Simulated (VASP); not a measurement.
# CdSiAg2Te4 (I-4) in VASP: notebook

The runs below take CdSiAg2Te4 through single point, with PBE.

Everything below comes from runs of VASP 6.6.1. Logs are shortened: lines on timing, memory, paths and dates and some standing lists are left out, and cuts for length are marked.

## (1) The cell of the first run

It takes space group I-4 (No. 82, tetragonal). Conventional cell: a = 6.307 Å, b = 6.307 Å, c = 12.254 Å, α = 90.00°, β = 90.00°, γ = 90.00°. Within 3.7 Å of Ag (site symmetry -4) lie 4 Te at 2.79 Å. Within 3.6 Å of Ag (site symmetry -4) lie 4 Te at 2.74 Å. Cd (site symmetry -4) has 4 Te at 2.80 Å within 3.7 Å. Within 3.3 Å of Si (site symmetry -4) lie 4 Te at 2.51 Å. Te (site symmetry 1) has 1 Si at 2.51 Å and 2 Ag at 2.74 to 2.79 Å and 1 Cd at 2.80 Å within 3.3 Å.

## (2) Single point, PBE (30.46 Å³/atom)

The input, INCAR:

```
SYSTEM = CdSiAg2Te4
PREC = Accurate
ENCUT = 520
EDIFF = 1E-6
ISMEAR = 0
SIGMA = 0.01
LREAL = .FALSE.
LASPH = .TRUE.
NELM = 100
ALGO = Normal
ISIF = 2
LWAVE = .FALSE.
LCHARG = .FALSE.
GGA = PE
NBANDS = 41
```

The input, KPOINTS:

```
Automatic mesh
0
G
  6 6 6
  0 0 0
```

The input, POSCAR:

```
CdSiAg2Te4
1.0
   -3.1533842201      3.1533842201      6.1270985509
    3.1533842201     -3.1533842201      6.1270985509
    3.1533842201      3.1533842201     -6.1270985509
Ag Cd Si Te
2 1 1 4
Direct
    0.0000000000      0.0000000000      0.0000000000
    0.7500000000      0.2500000000      0.5000000000
    0.2500000000      0.7500000000      0.5000000000
    0.5000000000      0.5000000000      0.0000000000
    0.1469586647      0.6102277191      0.9909242763
    0.3897722809      0.3806965572      0.5367309456
    0.6193034428      0.1560343884      0.0090757237
    0.8439656116      0.8530413353      0.4632690544
```

Potentials or basis: VASP PAW PBE potentials, release 64 (Ag, Cd, Si, Te).

Run with:

```bash
> cat potpaw_PBE.64/Ag/POTCAR potpaw_PBE.64/Cd/POTCAR potpaw_PBE.64/Si/POTCAR potpaw_PBE.64/Te/POTCAR > POTCAR
> mpirun -np 1 vasp_std > vasp.out
```

OUTCAR:

```text
SYSTEM = CdSiAg2Te4
   PREC = Accurate
   ENCUT = 520
   EDIFF = 1E-6
   ISMEAR = 0
   LREAL = .FALSE.
   LASPH = .TRUE.
   NELM = 100
   ISIF = 2
   GGA = PE

 ion  position               nearest neighbor table
   1  0.000  0.000  0.000-   6 2.79   5 2.79   7 2.79   8 2.79
   2  0.750  0.250  0.500-   5 2.74   6 2.74   7 2.74   8 2.74
   3  0.250  0.750  0.500-   7 2.80   6 2.80   8 2.80   5 2.80
   4  0.500  0.500  0.000-   6 2.51   7 2.51   8 2.51   5 2.51
   5  0.147  0.610  0.991-   4 2.51   2 2.74   1 2.79   3 2.80
   6  0.390  0.381  0.537-   4 2.51   2 2.74   1 2.79   3 2.80
   7  0.619  0.156  0.009-   4 2.51   2 2.74   1 2.79   3 2.80
   8  0.844  0.853  0.463-   4 2.51   2 2.74   1 2.79   3 2.80

  LATTYP: Found a body centered tetragonal cell.
 ALAT       =     6.3067684402
 C/A-ratio  =     1.9430231533

  Lattice vectors:

 A1 = (  -3.1533842201,   3.1533842201,   6.1270985509)
 A2 = (   3.1533842201,  -3.1533842201,   6.1270985509)
 A3 = (   3.1533842201,   3.1533842201,  -6.1270985509)

Analysis of symmetry for initial positions (statically):
=====================================================================
 Subroutine PRICEL returns:
 Original cell was already a primitive cell.

 Routine SETGRP: Setting up the symmetry group for a
 body centered tetragonal supercell.

 Subroutine GETGRP returns: Found  4 space group operations
 (whereof  4 operations were pure point group operations)
 out of a pool of 16 trial point group operations.

The static configuration has the point symmetry S_4 .

Analysis of symmetry for dynamics (positions and initial velocities):
=====================================================================
 Subroutine PRICEL returns:
 Original cell was already a primitive cell.

 Routine SETGRP: Setting up the symmetry group for a
 body centered tetragonal supercell.

 Subroutine GETGRP returns: Found  4 space group operations
 (whereof  4 operations were pure point group operations)
 out of a pool of 16 trial point group operations.

The dynamic configuration has the point symmetry S_4 .

 Subroutine INISYM returns: Found  4 space group operations
 (whereof  4 operations are pure point group operations),
 and found     1 'primitive' translations

----------------------------------------------------------------------------------------

                                     Primitive cell

  volume of cell :     243.7074
[... 106 lines left out ...]
   NFREE  =      0    steps in history (QN), initial steepest desc. (CG)
   ISIF   =      2    stress and relaxation
   ISYM   =      2    0-nonsym 1-usesym 2-fastsym
   POTIM  = 0.5000    time-step for ionic-motion
   TEBEG  =    0.0;   TEEND  =   0.0 temperature during run
   PSTRESS=    0.0 pullay stress
   NELECT =      62.0000    total number of electrons
   NUPDOWN=      -1.0000    fix difference up-down
   EMIN   =  10.00;   EMAX   =-10.00  energy-range for DOS
   EFERMI =   0.00;   METHOD = LEGACY
   ISMEAR =     0;   SIGMA  =   0.01  broadening in eV -4-tet -1-fermi 0-gaus
   EFERMI_NEDOS =   21; number of points for ismear=-14 and -15
   IALGO  =     38    algorithm
   IMIX   =      4    mixing-type and parameters
     AMIX     =   0.40;   BMIX     =  1.00
     AMIX_MAG =   1.60;   BMIX_MAG =  1.00
  volume/ion in A,a.u.               =      30.46       205.58
  Fermi-wavevector in a.u.,A,eV,Ry     =   1.037327  1.960265 14.640524  1.076048
  Thomas-Fermi vector in A             =   2.171760
   LORBIT       =      0    0 simple, 1 ext, 2 COOP (PROOUT), +10 PAW based schemes
   GGA     = PE    functional components
   LHFCALC =     F    Hartree Fock is set to
   AEXX    =    0.0000 exact exchange contribution
   IVDW    =     0    specifies the selected vdW correction
   LEPSILON=     F    determine dielectric tensor
   LRPA    =     F    only Hartree local field effects (RPA)
 non-spin polarized calculation
 Gauss-broadening in eV      SIGMA  =   0.01
  energy-cutoff  :      520.00
  volume of cell :      243.71
 maximum number of plane-waves:      6622
   NGX = 29   NGY = 29   NGZ = 29

 number of electron      62.0000002 magnetization

 Free energy of the ion-electron system (eV)
  ---------------------------------------------------
  ext. energy  EPLUGINS =         0.00000000
  ---------------------------------------------------
  free energy    TOTEN  =       -25.50197940 eV

  energy without entropy =      -25.50197940  energy(sigma->0) =      -25.50197940

 E-fermi :   4.2914     XC(G=0):  -8.9289

 val. band max:        4.2307156563   @ k =   0.0000   0.0000   0.0000
 cond. band min:       4.9553180799   @ k =   0.0000   0.0000   0.0000
 fundamental gap:      0.7246024236
 Fermi energy:         4.2913652966

 k-point     1 :       0.0000    0.0000    0.0000
  band No.  band energies     occupation
      1      -8.1228      2.00000
      2      -6.7254      2.00000
      3      -6.7254      2.00000
      4      -6.7007      2.00000
      5      -4.1498      2.00000
      6      -4.1199      2.00000
[... 1045 lines left out ...]
     40       9.2580      0.00000
     41       9.6018      0.00000

 [... further k-points ...]

------------------------ aborting loop because EDIFF is reached ----------------------------------------

  FORCE on cell =-STRESS in cart. coord.  units (eV):
  Direction    XX          YY          ZZ          XY          YZ          ZX
  --------------------------------------------------------------------------------------
  -------------------------------------------------------------------------------------
  Total        4.5788846      4.5788846      4.4088694      0.0000001      0.0000000      0.0000000
  in kB       30.1024364     30.1024364     28.9847250      0.0000005      0.0000000      0.0000000
  external PRESSURE =      29.7298659 kB  Pullay stress =       0.0000000 kB

 VOLUME and BASIS-vectors are now :
 -----------------------------------------------------------------------------
  energy-cutoff  :      520.00
  volume of cell :      243.71
      direct lattice vectors                 reciprocal lattice vectors
    -3.153384220  3.153384220  6.127098551     0.000000000  0.158559809  0.081604694
     3.153384220 -3.153384220  6.127098551     0.158559809  0.000000000  0.081604694
     3.153384220  3.153384220 -6.127098551     0.158559809  0.158559809  0.000000000

 POSITION                                       TOTAL-FORCE (eV/Angst)
 -----------------------------------------------------------------------------------
      0.00000      0.00000      0.00000         0.000000     -0.000000     -0.000000
     -0.00000      3.15338      3.06355         0.000000     -0.000000     -0.000000
      3.15338     -0.00000      3.06355         0.000000     -0.000000     -0.000000
      0.00000      0.00000      6.12710         0.000000     -0.000000     -0.000000
      4.58563      1.66390     -1.43214         0.096089     -0.138500     -0.073513
      1.66390      1.72114      1.43214        -0.138500     -0.096089      0.073513
     -1.43225      1.48948      4.69496        -0.096089      0.138500     -0.073513
      1.48948      1.43225      7.55923         0.138500      0.096089      0.073513
 -----------------------------------------------------------------------------------
    total drift:                               -0.000003     -0.000003     -0.000003

  FREE ENERGIE OF THE ION-ELECTRON SYSTEM (eV)
  ---------------------------------------------------
  free  energy   TOTEN  =       -25.5019794020 eV

  energy  without entropy=      -25.5019794020  energy(sigma->0) =      -25.50197940
```

stdout:

```text
POSCAR found type information on POSCAR AgCdSiTe
 POSCAR found :  4 types and       8 ions
 scaLAPACK will be used
 LDA part: xc-table for (Slater+PW92), standard interpolation
 POSCAR, INCAR and KPOINTS ok, starting setup
 FFT: planning ... GRIDC
 FFT: planning ... GRID_SOFT
 FFT: planning ... GRID
 WAVECAR not read
 entering main loop
```

Wall time 7.5 min (1 thread of Intel Xeon Platinum 8488C (Sapphire Rapids), shared host); peak memory 0.67 GiB.

What came out:

```
Free energy            : -25.5020 eV
Pressure               : 3.0 GPa
Largest force          : 0.184 eV/Å
Band gap on the k mesh : 0.72 eV
```

Forces in eV/Å, atoms in the order of the input:
```
Ag   0.000  0.000  0.000
Ag   0.000  0.000  0.000
Cd   0.000  0.000  0.000
Si   0.000  0.000  0.000
Te   0.096 -0.139 -0.074
Te  -0.139 -0.096  0.074
Te  -0.096  0.139 -0.074
Te   0.139  0.096  0.074
```

Stress tensor (GPa, compression positive):
```
3.01 0.00 0.00
0.00 3.01 0.00
0.00 0.00 2.90
```

Caveat: semilocal functionals underestimate gaps, and a narrow one can read as zero; spin-orbit coupling is left out, which moves the levels of the heavy elements. A k mesh can miss the band edges.

## (3) Single point, PBE (31.44 Å³/atom)

This run uses another cell than the first one, of 31.44 Å³/atom.

The input, INCAR:

```
SYSTEM = CdSiAg2Te4
PREC = Accurate ; ENCUT = 520
EDIFF = 1E-7 ; ISMEAR = 0
SIGMA = 0.01 ; LREAL = .FALSE.
LASPH = .TRUE. ; NELM = 100
ALGO = Normal ; ISIF = 2
LWAVE = .FALSE. ; LCHARG = .FALSE.
GGA = PE ; NBANDS = 41
```

The input, KPOINTS:

```
regular mesh
0
G
  6 6 6
  0 0 0
```

Edit POSCAR of step 2 so:

```diff
@@ -2,5 +2,5 @@
 1.0
-   -3.1533842201      3.1533842201      6.1270985509
-    3.1533842201     -3.1533842201      6.1270985509
-    3.1533842201      3.1533842201     -6.1270985509
+   -3.1865801777      3.1865801777      6.1915990651
+    3.1865801777     -3.1865801777      6.1915990651
+    3.1865801777      3.1865801777     -6.1915990651
 Ag Cd Si Te
```

Potentials or basis: VASP PAW PBE potentials, release 64 (Ag, Cd, Si, Te).

Run with:

```bash
> cat potpaw_PBE.64/Ag/POTCAR potpaw_PBE.64/Cd/POTCAR potpaw_PBE.64/Si/POTCAR potpaw_PBE.64/Te/POTCAR > POTCAR
> mpirun -np 1 vasp_std > vasp.out
```

Wall time 8.5 min (1 thread of Intel Xeon Platinum 8488C (Sapphire Rapids), shared host); peak memory 0.74 GiB.

Results (log left out):

* Free energy: -25.6067 eV
* Pressure: 1.4 GPa
* Largest force: 0.095 eV/Å
* Band gap on the k mesh: 0.60 eV

Forces in eV/Å, atoms in the order of the input:
```
Ag   0.000  0.000  0.000
Ag   0.000  0.000  0.000
Cd   0.000  0.000  0.000
Si   0.000  0.000  0.000
Te   0.044 -0.076 -0.037
Te  -0.076 -0.044  0.037
Te  -0.044  0.076 -0.037
Te   0.076  0.044  0.037
```

Levels at points of the mesh, in eV from the valence-band top:
```
           k point  band 29  band 30  band 31  band 32  band 33  band 34
(0.00, 0.00, 0.00)    -0.02    -0.02     0.00     0.60     1.97     2.38
(0.50, 0.00, 0.00)    -1.10    -0.99    -0.32     1.95     2.37     2.77
(0.50, 0.50, 0.00)    -0.68    -0.26    -0.26     1.02     1.66     2.11
(0.50, 0.50, 0.50)    -1.11    -0.86    -0.86     1.68     2.24     2.34
```

Caveat: semilocal functionals underestimate gaps, and a narrow one can read as zero; spin-orbit coupling is left out, which moves the levels of the heavy elements.

(Part 1 of 2 ends here.)
